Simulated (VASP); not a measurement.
# In2Sb (P6_3/mmc) in VASP: notebook

In2Sb is run at these levels: r2SCAN; tasks: single point.

Program: VASP 6.6.1. These are calculated values, not measurements. Logs are shortened: lines on timing, memory, paths and dates and some standing lists are left out, and cuts for length are marked.

**1. The cell of the first run**

It takes space group P6_3/mmc (No. 194, hexagonal). Conventional cell: a = 5.415 Å, b = 5.415 Å, c = 6.447 Å, α = 90.00°, β = 90.00°, γ = 120.00°. In (site symmetry -6m2) has 5 Sb at 3.13 to 3.22 Å and 6 In at 3.52 Å within 4.1 Å. In (site symmetry -3m) has 8 In at 3.22 to 3.52 Å and 6 Sb at 3.52 Å within 4.2 Å. Sb (site symmetry -6m2) has 11 In at 3.13 to 3.52 Å within 4.1 Å.

**2. Single point, r2SCAN**

POSCAR

```
In2Sb
1.0
    5.4154617284      0.0000000000      0.0000000000
   -2.7077308642      4.6899274300      0.0000000000
    0.0000000000      0.0000000000      6.4473186215
In Sb
4 2
Direct
    0.6666666667      0.3333333333      0.2500000000
    0.3333333333      0.6666666667      0.7500000000
    0.0000000000      0.0000000000      0.5000000000
    0.0000000000      0.0000000000      0.0000000000
    0.6666666667      0.3333333333      0.7500000000
    0.3333333333      0.6666666667      0.2500000000
```

INCAR.step1

```
ALGO = Normal
EDIFF = 1E-4
ENCUT = 520
GGA = PE
ISMEAR = 0
LASPH = T
LCHARG = F
LREAL = F
LWAVE = T
NBANDS = 40
NELM = 100
PREC = Accurate
SIGMA = 0.15
```

INCAR.step2

```
ALGO = Normal
EDIFF = 1E-7
ENCUT = 520
ISIF = 2
ISMEAR = 0
ISTART = 1
LASPH = T
LCHARG = F
LMIXTAU = T
LREAL = F
LWAVE = F
METAGGA = R2SCAN
NBANDS = 40
NELM = 100
PREC = Accurate
SIGMA = 0.15
```

KPOINTS

```
k-points
0
Gamma
  6 6 6
```

Potentials or basis: VASP PAW PBE potentials, release 64 (In_d, Sb).

Run with:

```
$ cat potpaw_PBE.64/In_d/POTCAR potpaw_PBE.64/Sb/POTCAR > POTCAR
$ cp INCAR.step1 INCAR
$ mpirun -np 1 vasp_std > vasp.out
$ cp INCAR.step2 INCAR
$ mpirun -np 1 vasp_std > vasp.out
```

OUTCAR:

```text
EDIFF = 1E-7
   ENCUT = 520
   ISIF = 2
   ISMEAR = 0
   ISTART = 1
   LASPH = T
   LREAL = F
   METAGGA = R2SCAN
   NELM = 100
   PREC = Accurate

 ion  position               nearest neighbor table
   1  0.667  0.333  0.250-   6 3.13   6 3.13   6 3.13   5 3.22   5 3.22   3 3.52   4 3.52   3 3.52
                             4 3.52   3 3.52   4 3.52
   2  0.333  0.667  0.750-   5 3.13   5 3.13   5 3.13   6 3.22   6 3.22   3 3.52   4 3.52   4 3.52
                             3 3.52   4 3.52   3 3.52
   3  0.000  0.000  0.500-   4 3.22   4 3.22   1 3.52   5 3.52   6 3.52   2 3.52   2 3.52   6 3.52
                             1 3.52   5 3.52   1 3.52   5 3.52   2 3.52   6 3.52
   4  0.000  0.000  0.000-   3 3.22   3 3.22   1 3.52   5 3.52   6 3.52   2 3.52   2 3.52   6 3.52
                             1 3.52   5 3.52   1 3.52   5 3.52   2 3.52   6 3.52
   5  0.667  0.333  0.750-   2 3.13   2 3.13   2 3.13   1 3.22   1 3.22   3 3.52   4 3.52   3 3.52
                             4 3.52   3 3.52   4 3.52
   6  0.333  0.667  0.250-   1 3.13   1 3.13   1 3.13   2 3.22   2 3.22   3 3.52   4 3.52   4 3.52
                             3 3.52   4 3.52   3 3.52

  LATTYP: Found a hexagonal cell.
 ALAT       =     5.4154617284
 C/A-ratio  =     1.1905390426

  Lattice vectors:

 A1 = (   5.4154617284,   0.0000000000,   0.0000000000)
 A2 = (  -2.7077308642,   4.6899274300,   0.0000000000)
 A3 = (   0.0000000000,   0.0000000000,   6.4473186215)

Analysis of symmetry for initial positions (statically):
=====================================================================
 Subroutine PRICEL returns:
 Original cell was already a primitive cell.

 Routine SETGRP: Setting up the symmetry group for a
 hexagonal supercell.

 Subroutine GETGRP returns: Found 24 space group operations
 (whereof 12 operations were pure point group operations)
 out of a pool of 24 trial point group operations.

The static configuration has the point symmetry D_3d.
 The point group associated with its full space group is D_6h.

Analysis of symmetry for dynamics (positions and initial velocities):
=====================================================================
 Subroutine PRICEL returns:
 Original cell was already a primitive cell.

 Routine SETGRP: Setting up the symmetry group for a
 hexagonal supercell.

 Subroutine GETGRP returns: Found 24 space group operations
 (whereof 12 operations were pure point group operations)
 out of a pool of 24 trial point group operations.

The dynamic configuration has the point symmetry D_3d.
 The point group associated with its full space group is D_6h.

 Subroutine INISYM returns: Found 24 space group operations
 (whereof 12 operations are pure point group operations),
 and found     1 'primitive' translations

----------------------------------------------------------------------------------------

                                     Primitive cell

  volume of cell :     163.7498

  direct lattice vectors                    reciprocal lattice vectors
     5.415461728  0.000000000  0.000000000     0.184656461  0.106611458  0.000000000
    -2.707730864  4.689927430  0.000000000     0.000000000  0.213222915  0.000000000
     0.000000000  0.000000000  6.447318622     0.000000000  0.000000000  0.155103239

  length of vectors
     5.415461728  5.415461728  6.447318622     0.213222915  0.213222915  0.155103239

  position of ions in fractional coordinates (direct lattice)
     0.666666667  0.333333333  0.250000000
     0.333333333  0.666666667  0.750000000
     0.000000000  0.000000000  0.500000000
     0.000000000  0.000000000  0.000000000
     0.666666667  0.333333333  0.750000000
     0.333333333  0.666666667  0.250000000

  ion indices of the primitive-cell ions
   primitive index   ion index
                 1           1
                 2           2
                 3           3
                 4           4
                 5           5
                 6           6

----------------------------------------------------------------------------------------

 KPOINTS: k-points

Automatic generation of k-mesh.
 Grid dimensions read from file:
 generate k-points for:    6    6    6

 Generating k-lattice:

  Cartesian coordinates                     Fractional coordinates (reciprocal lattice)
     0.030776077  0.017768576  0.000000000     0.166666667  0.000000000  0.000000000
     0.000000000  0.035537153  0.000000000     0.000000000  0.166666667  0.000000000
     0.000000000  0.000000000  0.025850540     0.000000000  0.000000000  0.166666667

  Length of vectors
     0.035537153  0.035537153  0.025850540

  Shift w.r.t. Gamma in fractional coordinates (k-lattice)
     0.000000000  0.000000000  0.000000000

 Subroutine IBZKPT returns following result:
 ===========================================

 Found     28 irreducible k-points:

 Following reciprocal coordinates:
            Coordinates               Weight
  0.000000  0.000000  0.000000      1.000000
  0.166667  0.000000  0.000000      6.000000
  0.333333 -0.000000  0.000000      6.000000
  0.500000  0.000000  0.000000      3.000000
  0.166667  0.166667  0.000000      6.000000
  0.333333  0.166667  0.000000     12.000000
[... 16 lines left out ...]
  0.166667  0.000000  0.500000      6.000000
  0.333333 -0.000000  0.500000      6.000000
 [... further k-points ...]
   k-points           NKPTS =     28   k-points in BZ     NKDIM =     28   number of bands    NBANDS=     40
   number of dos      NEDOS =    301   number of ions     NIONS =      6
   total plane-waves  NPLWV =  76800
   dimension x,y,z NGX =    40 NGY =   40 NGZ =   48
   dimension x,y,z NGXF=    80 NGYF=   80 NGZF=   96
   ions per type =               4   2
   NGX,Y,Z   is equivalent  to a cutoff of  12.28, 12.28, 12.38 a.u.
   NGXF,Y,Z  is equivalent  to a cutoff of  24.56, 24.56, 24.75 a.u.
 SYSTEM =  unknown system
   PREC   = accura    normal or accurate (medium, high low for compatibility)
   ISTART =      1    job   : 0-new  1-cont  2-samecut
   ICHARG =      0    charge: 1-file 2-atom 10-const
   ISPIN  =      1    spin polarized calculation?
   LNONCOLLINEAR =      F non collinear calculations
   LSORBIT =      F    spin-orbit coupling
   LASPH  =      T    aspherical Exc in radial PAW
   ENCUT  =  520.0 eV  38.22 Ry    6.18 a.u.  10.07 10.07 11.99*2*pi/ulx,y,z
   NELM   =    100;   NELMIN=  2; NELMDL=  0     # of ELM steps
   EDIFF  = 0.1E-06   stopping-criterion for ELM
   LREAL  =      F    real-space projection
   EDIFFG = 0.1E-05   stopping-criterion for IOM
   NSW    =      0    number of steps for IOM
   IBRION =     -1    ionic relax: 0-MD 1-quasi-New 2-CG
   NFREE  =      0    steps in history (QN), initial steepest desc. (CG)
   ISIF   =      2    stress and relaxation
   ISYM   =      2    0-nonsym 1-usesym 2-fastsym
   POTIM  = 0.5000    time-step for ionic-motion
   TEBEG  =    0.0;   TEEND  =   0.0 temperature during run
   PSTRESS=    0.0 pullay stress
   NELECT =      62.0000    total number of electrons
   NUPDOWN=      -1.0000    fix difference up-down
   EMIN   =  10.00;   EMAX   =-10.00  energy-range for DOS
   EFERMI =   0.00;   METHOD = LEGACY
   ISMEAR =     0;   SIGMA  =   0.15  broadening in eV -4-tet -1-fermi 0-gaus
   EFERMI_NEDOS =   21; number of points for ismear=-14 and -15
   IALGO  =     38    algorithm
   IMIX   =      4    mixing-type and parameters
     AMIX     =   0.40;   BMIX     =  1.00
     AMIX_MAG =   1.60;   BMIX_MAG =  1.00
  volume/ion in A,a.u.               =      27.29       184.17
  Fermi-wavevector in a.u.,A,eV,Ry     =   1.184346  2.238089 19.084548  1.402675
  Thomas-Fermi vector in A             =   2.320562
   LORBIT       =      0    0 simple, 1 ext, 2 COOP (PROOUT), +10 PAW based schemes
   METAGGA = R2SCAN    functional components
   LHFCALC =     F    Hartree Fock is set to
   AEXX    =    0.0000 exact exchange contribution
   IVDW    =     0    specifies the selected vdW correction
   LEPSILON=     F    determine dielectric tensor
   LRPA    =     F    only Hartree local field effects (RPA)
 non-spin polarized calculation
 Gauss-broadening in eV      SIGMA  =   0.15
  energy-cutoff  :      520.00
  volume of cell :      163.75
 maximum number of plane-waves:      4434
   NGX = 21   NGY = 21   NGZ = 23

 number of electron      62.0000012 magnetization

 Free energy of the ion-electron system (eV)
  ---------------------------------------------------
  ext. energy  EPLUGINS =         0.00000000
  ---------------------------------------------------
  free energy    TOTEN  =      -141.54892965 eV

  energy without entropy =     -141.50432495  energy(sigma->0) =     -141.52662730

 E-fermi :   7.3939     XC(G=0): -10.7142

 val. band max:        7.3748644174   @ k =   0.3333   0.3333   0.1667
 cond. band min:       7.4051617414   @ k =   0.3333  -0.0000   0.3333
 fundamental gap:      0.0302973240
 Fermi energy:         7.3938877709

 k-point     1 :       0.0000    0.0000    0.0000
  band No.  band energies     occupation
      1      -8.0276      2.00000
      2      -7.9562      2.00000
      3      -7.9562      2.00000
      4      -7.8827      2.00000
      5      -7.8827      2.00000
      6      -7.8166      2.00000
[... 32 lines left out ...]
     39      10.0623      0.00000
     40      12.0363      0.00000

 k-point     2 :       0.1667    0.0000    0.0000
  band No.  band energies     occupation
      1      -8.0259      2.00000
      2      -7.9589      2.00000
      3      -7.9481      2.00000
      4      -7.8739      2.00000
      5      -7.8660      2.00000
      6      -7.8427      2.00000
[... 32 lines left out ...]
     39      11.3957      0.00000
     40      12.1354      0.00000

 k-point     3 :       0.3333   -0.0000    0.0000
  band No.  band energies     occupation
      1      -8.0225      2.00000
      2      -7.9537      2.00000
      3      -7.9335      2.00000
      4      -7.8728      2.00000
      5      -7.8532      2.00000
      6      -7.8435      2.00000
[... 853 lines left out ...]
  band No.  band energies     occupation
      1      -7.8824      2.00000
      2      -7.8824      2.00000
      3      -7.8811      2.00000
      4      -7.8811      2.00000
      5      -7.8411      2.00000
      6      -7.8411      2.00000
[... 32 lines left out ...]
     39      12.1222      0.00000
     40      12.1222      0.00000

 k-point    24 :       0.3333   -0.0000    0.5000
  band No.  band energies     occupation
      1      -7.8827      2.00000
      2      -7.8827      2.00000
      3      -7.8764      2.00000
      4      -7.8764      2.00000
      5      -7.8269      2.00000
      6      -7.8269      2.00000
[... 32 lines left out ...]
     39      11.8381      0.00000
     40      11.8381      0.00000

 [... further k-points ...]

------------------------ aborting loop because EDIFF is reached ----------------------------------------

  FORCE on cell =-STRESS in cart. coord.  units (eV):
  Direction    XX          YY          ZZ          XY          YZ          ZX
  --------------------------------------------------------------------------------------
  -------------------------------------------------------------------------------------
  Total        0.3566443      0.3566443     -0.1029552      0.0000000      0.0000000     -0.0000000
  in kB        3.4895152      3.4895152     -1.0073446      0.0000000      0.0000000     -0.0000000
  external PRESSURE =       1.9905620 kB  Pullay stress =       0.0000000 kB

 VOLUME and BASIS-vectors are now :
 -----------------------------------------------------------------------------
  energy-cutoff  :      520.00
  volume of cell :      163.75
      direct lattice vectors                 reciprocal lattice vectors
     5.415461728  0.000000000  0.000000000     0.184656461  0.106611458  0.000000000
    -2.707730864  4.689927430  0.000000000     0.000000000  0.213222915  0.000000000
     0.000000000  0.000000000  6.447318622     0.000000000  0.000000000  0.155103239

 POSITION                                       TOTAL-FORCE (eV/Angst)
 -----------------------------------------------------------------------------------
      2.70773      1.56331      1.61183        -0.000000      0.000000      0.000000
     -0.00000      3.12662      4.83549         0.000000     -0.000000      0.000000
      0.00000      0.00000      3.22366         0.000000      0.000000      0.000000
      0.00000      0.00000      0.00000         0.000000      0.000000      0.000000
      2.70773      1.56331      4.83549        -0.000000     -0.000000      0.000000
     -0.00000      3.12662      1.61183        -0.000000      0.000000      0.000000
 -----------------------------------------------------------------------------------
    total drift:                                0.000000     -0.000000      0.000000

  FREE ENERGIE OF THE ION-ELECTRON SYSTEM (eV)
  ---------------------------------------------------
  free  energy   TOTEN  =      -141.5489296515 eV

  energy  without entropy=     -141.5043249511  energy(sigma->0) =     -141.52662730
```

Wall time 5.9 min (1 thread of Intel Xeon 6975P-C (Granite Rapids), shared host); peak memory 0.38 GiB.

What came out:

| Quantity | Value |
| --- | --- |
| Free energy | -141.5489 eV |
| Pressure | 0.2 GPa |
| Band gap on the k mesh | zero (bands 31 and 32 overlap by 2.26 eV) |

Stress tensor (GPa, compression positive):
```
 0.35  0.00  0.00
 0.00  0.35  0.00
 0.00  0.00 -0.10
```

Levels at points of the mesh, in eV from the Fermi level:
| k point | band 29 | band 30 | band 31 | band 32 | band 33 | band 34 |
| --- | --- | --- | --- | --- | --- | --- |
| (0.00, 0.00, 0.00) | -2.01 | -1.31 | -0.89 | -0.23 | -0.23 | 0.15 |
| (0.50, 0.00, 0.00) | -1.64 | -1.60 | -1.35 | 1.52 | 1.61 | 2.21 |
| (0.00, 0.00, 0.50) | -2.07 | -2.07 | -0.81 | -0.81 | -0.28 | -0.28 |
| (0.50, 0.00, 0.50) | -0.33 | -0.33 | 0.98 | 0.98 | 2.77 | 2.77 |

Caveat: the PAW data sets were made with another functional, which shifts forces and pressure a little; spin-orbit coupling is left out, which moves the levels of the heavy elements.

**3. Single point, r2SCAN (24.84 Å³/atom)**

This run uses another cell than the first one, of 24.84 Å³/atom.

Changes to POSCAR since step 2:

```diff
@@ -2,5 +2,5 @@
 1.0
-    5.4154617284      0.0000000000      0.0000000000
-   -2.7077308642      4.6899274300      0.0000000000
-    0.0000000000      0.0000000000      6.4473186215
+    5.2526895993      0.0000000000      0.0000000000
+   -2.6263447997      4.5489626312      0.0000000000
+    0.0000000000      0.0000000000      6.2363148456
 In Sb
```

INCAR.step1

```
SYSTEM = In2Sb
  PREC = Accurate
  ENCUT = 520
  ISMEAR = 0
  SIGMA = 0.1
  LREAL = .False.
  LASPH = .True.
  NELM = 80
  NBANDS = 40
  GGA = PE
  ALGO = Normal
  EDIFF = 1E-4
  LWAVE = .True.
  LCHARG = .False.
```

INCAR.step2

```
SYSTEM = In2Sb
  PREC = Accurate
  ENCUT = 520
  EDIFF = 1E-7
  ISMEAR = 0
  SIGMA = 0.1
  LREAL = .False.
  LASPH = .True.
  NELM = 80
  ALGO = Normal
  ISIF = 2
  LWAVE = .False.
  LCHARG = .True.
  METAGGA = R2SCAN
  LMIXTAU = .True.
  LELF = .True.
  LVHAR = .True.
  NBANDS = 40
  ISTART = 1
```

KPOINTS

```
regular mesh
0
Gamma
  12 12 6
  0 0 0
```

Potentials or basis: VASP PAW PBE potentials, release 64 (In_d, Sb).

Run with:

```
$ cat potpaw_PBE.64/In_d/POTCAR potpaw_PBE.64/Sb/POTCAR > POTCAR
$ cp INCAR.step1 INCAR
$ mpirun -np 1 vasp_std > vasp.out
$ cp INCAR.step2 INCAR
$ mpirun -np 1 vasp_std > vasp.out
```

Wall time 37 min (1 thread of Intel Xeon Platinum 8259CL at 2.50GHz (Skylake/Cascade Lake), shared host); peak memory 0.53 GiB.

The run converged. Its results:

```
Free energy            : -141.4246 eV
Pressure               : 5.2 GPa
Band gap on the k mesh : zero (bands 31 and 32 overlap by 2.62 eV)
```

Stress tensor (GPa, compression positive):
```
5.24 0.00 0.00
0.00 5.24 0.00
0.00 0.00 5.13
```

Levels at points of the mesh, in eV from the Fermi level:
| k point | band 27 | band 28 | band 29 | band 30 | band 31 | band 32 | band 33 | band 34 | band 35 | band 36 |
| --- | --- | --- | --- | --- | --- | --- | --- | --- | --- | --- |
| (0.00, 0.00, 0.00) | -3.05 | -2.35 | -2.35 | -1.09 | -0.87 | -0.42 | -0.42 | 0.50 | 0.53 | 2.39 |
| (0.50, 0.00, 0.00) | -4.39 | -3.99 | -1.85 | -1.66 | -1.41 | 1.47 | 1.77 | 2.41 | 3.77 | 3.81 |
| (0.00, 0.00, 0.50) | -2.35 | -2.35 | -2.35 | -2.35 | -0.96 | -0.96 | -0.56 | -0.56 | -0.56 | -0.56 |
| (0.50, 0.00, 0.50) | -3.77 | -3.77 | -0.32 | -0.32 | 0.98 | 0.98 | 3.15 | 3.15 | 3.43 | 3.43 |

Caveat: the cell stands under pressure; the PAW data sets were made with another functional, which shifts forces and pressure a little; spin-orbit coupling is left out, which moves the levels of the heavy elements.

(Part 1 of 2 ends here.)

The gap in the log of VASP goes by the Fermi energy; the results here count the filled bands.